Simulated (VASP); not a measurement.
# LiF (P6_3mc) in VASP: single point with PBE

Aim: the single point of LiF with PBE.

Program: VASP 6.6.1. These are calculated values, not measurements. Logs are shortened: lines on timing, memory, paths and dates and some standing lists are left out, and cuts for length are marked.

## (1) The cell of the first run

Symmetry: P6_3mc, No. 186, hexagonal system. Conventional cell: a = 3.629 Å, b = 3.629 Å, c = 5.372 Å, α = 90.00°, β = 90.00°, γ = 120.00°. Li (site symmetry 3m) has 4 F at 2.13 to 2.17 Å within 2.8 Å. Within 2.8 Å of F (site symmetry 3m) lie 4 Li at 2.13 to 2.17 Å.

## (2) Single point, PBE (Cl replaced by F, lengths x 0.883, strained)

The input, INCAR:

```
SYSTEM = LiF
PREC = Accurate ; ENCUT = 750
EDIFF = 1E-6 ; ISMEAR = 0
SIGMA = 0.1 ; LREAL = .FALSE.
LASPH = .TRUE. ; NELM = 120
ALGO = Normal ; ISIF = 2
LWAVE = .FALSE. ; LCHARG = .TRUE.
GGA = PE ; LELF = .TRUE.
LVHAR = .TRUE. ; NBANDS = 18
GGA_COMPAT = .FALSE.
```

The input, KPOINTS:

```
Automatic mesh
0
G
  6 6 4
  0 0 0
```

The input, POSCAR:

```
LiF
1.0
    3.6286123042      0.0000000000      0.0000000000
   -1.8143061521      3.1424704359      0.0000000000
    0.0000000000      0.0000000000      5.3723107235
Li F
2 2
Direct
    0.6666666700      0.3333333300      0.8854551753
    0.3333333300      0.6666666700      0.3854551753
    0.6666666700      0.3333333300      0.4895458247
    0.3333333300      0.6666666700      0.9895458247
```

Potentials or basis: VASP PAW PBE potentials, release 64 (Li_sv, F).

On the command line:

```
$ cat potpaw_PBE.64/Li_sv/POTCAR potpaw_PBE.64/F/POTCAR > POTCAR
$ mpirun -np 1 vasp_std > vasp.out
```

OUTCAR:

```text
SYSTEM = LiF
   PREC = Accurate
   ENCUT = 750
   EDIFF = 1E-6
   ISMEAR = 0
   LREAL = .FALSE.
   LASPH = .TRUE.
   NELM = 120
   ISIF = 2
   GGA = PE

 ion  position               nearest neighbor table
   1  0.667  0.333  0.885-   3 2.13   4 2.17   4 2.17   4 2.17
   2  0.333  0.667  0.385-   4 2.13   3 2.17   3 2.17   3 2.17
   3  0.667  0.333  0.490-   1 2.13   2 2.17   2 2.17   2 2.17
   4  0.333  0.667  0.990-   2 2.13   1 2.17   1 2.17   1 2.17

  LATTYP: Found a hexagonal cell.
 ALAT       =     3.6286123042
 C/A-ratio  =     1.4805413952

  Lattice vectors:

 A1 = (   3.6286123042,   0.0000000000,   0.0000000000)
 A2 = (  -1.8143061521,   3.1424704359,   0.0000000000)
 A3 = (   0.0000000000,   0.0000000000,   5.3723107235)

Analysis of symmetry for initial positions (statically):
=====================================================================
 Subroutine PRICEL returns:
 Original cell was already a primitive cell.

 Routine SETGRP: Setting up the symmetry group for a
 hexagonal supercell.

 Subroutine GETGRP returns: Found 12 space group operations
 (whereof  6 operations were pure point group operations)
 out of a pool of 24 trial point group operations.

The static configuration has the point symmetry C_3v.
 The point group associated with its full space group is C_6v.

Analysis of symmetry for dynamics (positions and initial velocities):
=====================================================================
 Subroutine PRICEL returns:
 Original cell was already a primitive cell.

 Routine SETGRP: Setting up the symmetry group for a
 hexagonal supercell.

 Subroutine GETGRP returns: Found 12 space group operations
 (whereof  6 operations were pure point group operations)
 out of a pool of 24 trial point group operations.

The dynamic configuration has the point symmetry C_3v.
 The point group associated with its full space group is C_6v.

 Subroutine INISYM returns: Found 12 space group operations
 (whereof  6 operations are pure point group operations),
 and found     1 'primitive' translations

----------------------------------------------------------------------------------------

                                     Primitive cell

  volume of cell :      61.2594

  direct lattice vectors                    reciprocal lattice vectors
     3.628612304  0.000000000  0.000000000     0.275587447  0.159110487  0.000000000
    -1.814306152  3.142470436  0.000000000     0.000000000  0.318220973  0.000000000
     0.000000000  0.000000000  5.372310724     0.000000000  0.000000000  0.186139643

  length of vectors
     3.628612304  3.628612304  5.372310724     0.318220973  0.318220973  0.186139643

  position of ions in fractional coordinates (direct lattice)
     0.666666670  0.333333330  0.885455175
     0.333333330  0.666666670  0.385455175
     0.666666670  0.333333330  0.489545825
     0.333333330  0.666666670  0.989545825

  ion indices of the primitive-cell ions
   primitive index   ion index
                 1           1
                 2           2
                 3           3
                 4           4

----------------------------------------------------------------------------------------

 KPOINTS: Automatic mesh

Automatic generation of k-mesh.
 Grid dimensions read from file:
 generate k-points for:    6    6    4

 Generating k-lattice:

  Cartesian coordinates                     Fractional coordinates (reciprocal lattice)
     0.045931241  0.026518414  0.000000000     0.166666667 -0.000000000  0.000000000
     0.000000000  0.053036829  0.000000000     0.000000000  0.166666667  0.000000000
     0.000000000  0.000000000  0.046534911     0.000000000  0.000000000  0.250000000

  Length of vectors
     0.053036829  0.053036829  0.046534911

  Shift w.r.t. Gamma in fractional coordinates (k-lattice)
     0.000000000  0.000000000  0.000000000

 Subroutine IBZKPT returns following result:
 ===========================================

 Found     21 irreducible k-points:

 Following reciprocal coordinates:
            Coordinates               Weight
  0.000000  0.000000  0.000000      1.000000
  0.166667  0.000000  0.000000      6.000000
  0.333333 -0.000000  0.000000      6.000000
  0.500000  0.000000  0.000000      3.000000
  0.166667  0.166667  0.000000      6.000000
  0.333333  0.166667  0.000000     12.000000
[... 13 lines left out ...]
  0.333333  0.166667  0.500000     12.000000
  0.333333  0.333333  0.500000      2.000000
   k-points           NKPTS =     21   k-points in BZ     NKDIM =     21   number of bands    NBANDS=     18
   number of dos      NEDOS =    301   number of ions     NIONS =      4
   total plane-waves  NPLWV =  49152
   dimension x,y,z NGX =    32 NGY =   32 NGZ =   48
   dimension x,y,z NGXF=    64 NGYF=   64 NGZF=   96
   ions per type =               2   2
   NGX,Y,Z   is equivalent  to a cutoff of  14.66, 14.66, 14.85 a.u.
   NGXF,Y,Z  is equivalent  to a cutoff of  29.32, 29.32, 29.71 a.u.
 SYSTEM =  LiF
   PREC   = accura    normal or accurate (medium, high low for compatibility)
   ISTART =      0    job   : 0-new  1-cont  2-samecut
   ICHARG =      2    charge: 1-file 2-atom 10-const
   ISPIN  =      1    spin polarized calculation?
   LNONCOLLINEAR =      F non collinear calculations
   LSORBIT =      F    spin-orbit coupling
   LASPH  =      T    aspherical Exc in radial PAW
   ENCUT  =  750.0 eV  55.12 Ry    7.42 a.u.   8.10  8.10 12.00*2*pi/ulx,y,z
   NELM   =    120;   NELMIN=  2; NELMDL= -5     # of ELM steps
   EDIFF  = 0.1E-05   stopping-criterion for ELM
   LREAL  =      F    real-space projection
   EDIFFG = 0.1E-04   stopping-criterion for IOM
   NSW    =      0    number of steps for IOM
   IBRION =     -1    ionic relax: 0-MD 1-quasi-New 2-CG
   NFREE  =      0    steps in history (QN), initial steepest desc. (CG)
   ISIF   =      2    stress and relaxation
   ISYM   =      2    0-nonsym 1-usesym 2-fastsym
   POTIM  = 0.5000    time-step for ionic-motion
   TEBEG  =    0.0;   TEEND  =   0.0 temperature during run
   PSTRESS=    0.0 pullay stress
   NELECT =      20.0000    total number of electrons
   NUPDOWN=      -1.0000    fix difference up-down
   EMIN   =  10.00;   EMAX   =-10.00  energy-range for DOS
   EFERMI =   0.00;   METHOD = LEGACY
   ISMEAR =     0;   SIGMA  =   0.10  broadening in eV -4-tet -1-fermi 0-gaus
   EFERMI_NEDOS =   21; number of points for ismear=-14 and -15
   IALGO  =     38    algorithm
   IMIX   =      4    mixing-type and parameters
     AMIX     =   0.40;   BMIX     =  1.00
     AMIX_MAG =   1.60;   BMIX_MAG =  1.00
  volume/ion in A,a.u.               =      15.31       103.35
  Fermi-wavevector in a.u.,A,eV,Ry     =   1.127268  2.130228 17.289376  1.270733
  Thomas-Fermi vector in A             =   2.263953
   LORBIT       =      0    0 simple, 1 ext, 2 COOP (PROOUT), +10 PAW based schemes
   GGA     = PE    functional components
   LHFCALC =     F    Hartree Fock is set to
   AEXX    =    0.0000 exact exchange contribution
   IVDW    =     0    specifies the selected vdW correction
   LEPSILON=     F    determine dielectric tensor
   LRPA    =     F    only Hartree local field effects (RPA)
 non-spin polarized calculation
 Gauss-broadening in eV      SIGMA  =   0.10
  energy-cutoff  :      750.00
  volume of cell :       61.26
 maximum number of plane-waves:      2878
   NGX = 17   NGY = 17   NGZ = 23

 number of electron      19.9999989 magnetization

 Free energy of the ion-electron system (eV)
  ---------------------------------------------------
  ext. energy  EPLUGINS =         0.00000000
  ---------------------------------------------------
  free energy    TOTEN  =       -18.50226651 eV

  energy without entropy =      -18.50226651  energy(sigma->0) =      -18.50226651

 E-fermi :  -3.2924     XC(G=0):  -7.0886

 val. band max:       -3.8693778019   @ k =   0.0000   0.0000   0.0000
 cond. band min:       1.9838273854   @ k =   0.0000   0.0000   0.0000
 fundamental gap:      5.8532051873
 Fermi energy:        -3.2923816559

 k-point     1 :       0.0000    0.0000    0.0000
  band No.  band energies     occupation
      1     -45.8782      2.00000
      2     -45.8719      2.00000
      3     -22.7814      2.00000
      4     -22.6699      2.00000
      5      -5.1001      2.00000
      6      -4.2289      2.00000
[... 10 lines left out ...]
     17      11.5408      0.00000
     18      13.2499      0.00000

 k-point     2 :       0.1667    0.0000    0.0000
  band No.  band energies     occupation
      1     -45.8773      2.00000
      2     -45.8718      2.00000
      3     -22.7672      2.00000
      4     -22.6691      2.00000
      5      -5.0090      2.00000
      6      -4.3832      2.00000
[... 10 lines left out ...]
     17      11.9083      0.00000
     18      12.5217      0.00000

 k-point     3 :       0.3333   -0.0000    0.0000
  band No.  band energies     occupation
      1     -45.8753      2.00000
      2     -45.8717      2.00000
      3     -22.7346      2.00000
      4     -22.6713      2.00000
      5      -4.8652      2.00000
      6      -4.6543      2.00000
[... 10 lines left out ...]
     17      11.4890      0.00000
     18      11.9323      0.00000

 k-point     4 :       0.5000    0.0000    0.0000
  band No.  band energies     occupation
      1     -45.8740      2.00000
      2     -45.8719      2.00000
      3     -22.7128      2.00000
      4     -22.6778      2.00000
      5      -4.9753      2.00000
      6      -4.5736      2.00000
[... 312 lines left out ...]
      4     -22.7075      2.00000
      5      -4.7301      2.00000
      6      -4.7301      2.00000
[... 10 lines left out ...]
     17      11.7044      0.00000
     18      11.7044      0.00000

 k-point    20 :       0.3333    0.1667    0.5000
  band No.  band energies     occupation
      1     -45.8729      2.00000
      2     -45.8729      2.00000
      3     -22.6959      2.00000
      4     -22.6959      2.00000
      5      -4.8486      2.00000
      6      -4.8486      2.00000
[... 10 lines left out ...]
     17      12.2275      0.00000
     18      12.2275      0.00000

 k-point    21 :       0.3333    0.3333    0.5000
  band No.  band energies     occupation
      1     -45.8726      2.00000
      2     -45.8726      2.00000
      3     -22.6920      2.00000
      4     -22.6920      2.00000
      5      -4.7335      2.00000
      6      -4.7335      2.00000
[... 10 lines left out ...]
     17      12.7713      0.00000
     18      12.7713      0.00000

------------------------ aborting loop because EDIFF is reached ----------------------------------------

  FORCE on cell =-STRESS in cart. coord.  units (eV):
  Direction    XX          YY          ZZ          XY          YZ          ZX
  --------------------------------------------------------------------------------------
  -------------------------------------------------------------------------------------
  Total       -3.8308611     -3.8308611     -3.2317730      0.0000000     -0.0000000     -0.0000000
  in kB     -100.1922424   -100.1922424    -84.5237082      0.0000000     -0.0000000     -0.0000000
  external PRESSURE =     -94.9693977 kB  Pullay stress =       0.0000000 kB

 VOLUME and BASIS-vectors are now :
 -----------------------------------------------------------------------------
  energy-cutoff  :      750.00
  volume of cell :       61.26
      direct lattice vectors                 reciprocal lattice vectors
     3.628612304  0.000000000  0.000000000     0.275587447  0.159110487  0.000000000
    -1.814306152  3.142470436  0.000000000     0.000000000  0.318220973  0.000000000
     0.000000000  0.000000000  5.372310724     0.000000000  0.000000000  0.186139643

 POSITION                                       TOTAL-FORCE (eV/Angst)
 -----------------------------------------------------------------------------------
      1.81431      1.04749      4.75694         0.000000      0.000000     -0.109055
     -0.00000      2.09498      2.07078         0.000000      0.000000     -0.109055
      1.81431      1.04749      2.62999         0.000000     -0.000000      0.109055
     -0.00000      2.09498      5.31615        -0.000000      0.000000      0.109055
 -----------------------------------------------------------------------------------
    total drift:                                0.000009     -0.000005      0.000100

  FREE ENERGIE OF THE ION-ELECTRON SYSTEM (eV)
  ---------------------------------------------------
  free  energy   TOTEN  =       -18.5022665144 eV

  energy  without entropy=      -18.5022665144  energy(sigma->0) =      -18.50226651
```

Run time: 43 s. Hardware: 1 thread of Intel Xeon 8259CL, shared host; peak memory 0.21 GiB.

Results:

* Free energy: -18.5023 eV
* Pressure: -9.5 GPa
* Largest force: 0.109 eV/Å
* Band gap on the k mesh: 5.85 eV

Forces on the atoms (eV/Å):
```
Li   0.000  0.000 -0.109
Li   0.000  0.000 -0.109
F    0.000  0.000  0.109
F    0.000  0.000  0.109
```

Levels at points of the mesh, in eV from the valence-band top:
```
           k point  band 7  band 8  band 9  band 10  band 11  band 12  band 13  band 14
(0.00, 0.00, 0.00)   -0.36   -0.15   -0.15     0.00     5.85     9.81    11.74    14.91
(0.50, 0.00, 0.00)   -0.65   -0.63   -0.32    -0.24     9.00     9.79    11.96    12.22
(0.00, 0.00, 0.50)   -0.25   -0.25   -0.25    -0.25     7.31     7.31    14.46    14.46
(0.50, 0.00, 0.50)   -0.44   -0.44   -0.30    -0.30     9.22     9.22    11.56    11.56
```

Caveat: the cell differs from its parent crystal (Cl replaced by F, lengths x 0.883, strained); the cell stands under tension. A k mesh can miss the band edges.
